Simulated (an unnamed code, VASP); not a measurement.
**One calculation of NbVTe3, two programs**

```
Nb V Te
1.0
     5.41222    0.00000    0.00000
     0.00000    5.41222    0.00000
     0.00000    0.00000    5.41222
Nb V Te
1 1 3
Direct
  0.50000 0.50000 0.50000
  0.00000 0.00000 0.00000
  0.50000 0.50000 0.00000
  0.00000 0.50000 0.50000
  0.50000 0.00000 0.50000
```

Change from the starting cell: species swapped into the Lu3InN type (Pm-3m, No. 221).

Alike in both runs: functional PBE; k mesh 8 × 8 × 8; occupations gaussian, width 0.1 eV; collinear spin.

The unnamed code relaxed the structure, and its values are those at the end. VASP's run is a single point on that final structure, the one shown.

```csv
,VASP,unnamed code
version,VASP 6.6.1,unnamed code
potentials or method,"VASP PAW PBE potentials, release 64 (Nb_sv, V_sv, Te)","scalar-relativistic, plane waves, PAW"
plane-wave cutoff (eV),520,420
valence electrons in the cell,44,74
```

VASP gave:

| Quantity | Value |
| --- | --- |
| gap on the k mesh at the Fermi level (eV) | none |
| pressure (GPa) | -0.1 |
| net moment per atom (μB) | 0.80 |
| size of the moment on the site where the two differ most (μB) | 3.15 |

Q: Which values does the unnamed code return?

A: gap on the k mesh at the Fermi level (eV): none; pressure (GPa): 0.0; net moment per atom (μB): 0.80; size of the moment on the site where the two differ most (μB): 3.63.

Site moments also hang on the region over which each program counts them. A gap of «none» marks a metal or a gap that the smearing closes. VASP's potentials hold 44 valence electrons a cell and the unnamed code's 74, so a difference there can come from the potentials and not from the codes. The unnamed code's warnings: given moment on shells.

Spin-orbit coupling is off throughout.

Time and hardware:

- unnamed code: 121 s of wall time on 1 thread of an Intel Xeon Platinum 8488C (Sapphire Rapids), started by `dft run input.yaml --threads 1 --pin off --max-ram 2560MiB --backend cpu --events-out ev --progress --plain --runs-dir out`.

Each run was timed once on a host shared with other jobs, which can slow it. The unnamed code's time covers its whole relaxation, of 3 steps. The unnamed code was a development build. These times show the scale of the cost.
